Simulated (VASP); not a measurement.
Set up this calculation in VASP 6.6.1, as the native input.

```yaml
Task: single point
Functional: r2SCAN
Potentials_or_basis: VASP PAW PBE potentials, release 64 (Zn, S)
Cutoff: 520 eV
k_mesh: 8 × 8 × 8
Occupations: gaussian, width 0.01 eV
Spin: no spin polarisation
Dipole_correction: no
Further_INCAR_settings: ALGO = Normal; EDIFF = 1e-06; NBANDS = 16
```

Crystal: ZnS.

```
Zn S
1.0
     0.00000    2.67271    2.67271
     2.67271    0.00000    2.67271
     2.67271    2.67271    0.00000
Zn S
1 1
Direct
  0.75000 0.75000 0.75000
  0.00000 0.00000 0.00000
```

The input as run:

POSCAR

```
ZnS
1.0
    0.0000000000      2.6727052152      2.6727052152
    2.6727052152      0.0000000000      2.6727052152
    2.6727052152      2.6727052152      0.0000000000
Zn S
1 1
Direct
    0.7500000000      0.7500000000      0.7500000000
    0.0000000000      0.0000000000      0.0000000000
```

INCAR.step1

```
ALGO = Normal
EDIFF = 1E-4
ENCUT = 520
GGA = PE
ISMEAR = 0
LASPH = T
LCHARG = F
LREAL = F
LWAVE = T
NBANDS = 16
NELM = 60
PREC = Accurate
SIGMA = 0.01
```

INCAR.step2

```
ALGO = Normal
EDIFF = 1E-6
ENCUT = 520
ISIF = 2
ISMEAR = 0
ISTART = 1
LASPH = T
LCHARG = F
LMIXTAU = T
LREAL = F
LWAVE = F
METAGGA = R2SCAN
NBANDS = 16
NELM = 60
PREC = Accurate
SIGMA = 0.01
```

KPOINTS

```
k-points
0
Gamma
  8 8 8
```

Potentials or basis: VASP PAW PBE potentials, release 64 (Zn, S).

Command:

```bash
$ cat potpaw_PBE.64/Zn/POTCAR potpaw_PBE.64/S/POTCAR > POTCAR
$ cp INCAR.step1 INCAR
$ mpirun -np 1 vasp_std > vasp.out
$ cp INCAR.step2 INCAR
$ mpirun -np 1 vasp_std > vasp.out
```

Results of the run:

```yaml
Pressure: 2.0 GPa
Band_gap_on_the_k_mesh: 2.83 eV
```

Caveat: the PAW data sets were made with another functional, which shifts forces and pressure a little.

It took 72 s on 1 thread of Intel(R) Xeon(R) Platinum 8259CL CPU @ 2.50GHz (Skylake/Cascade Lake) (shared host), peak memory 0.17 GiB.
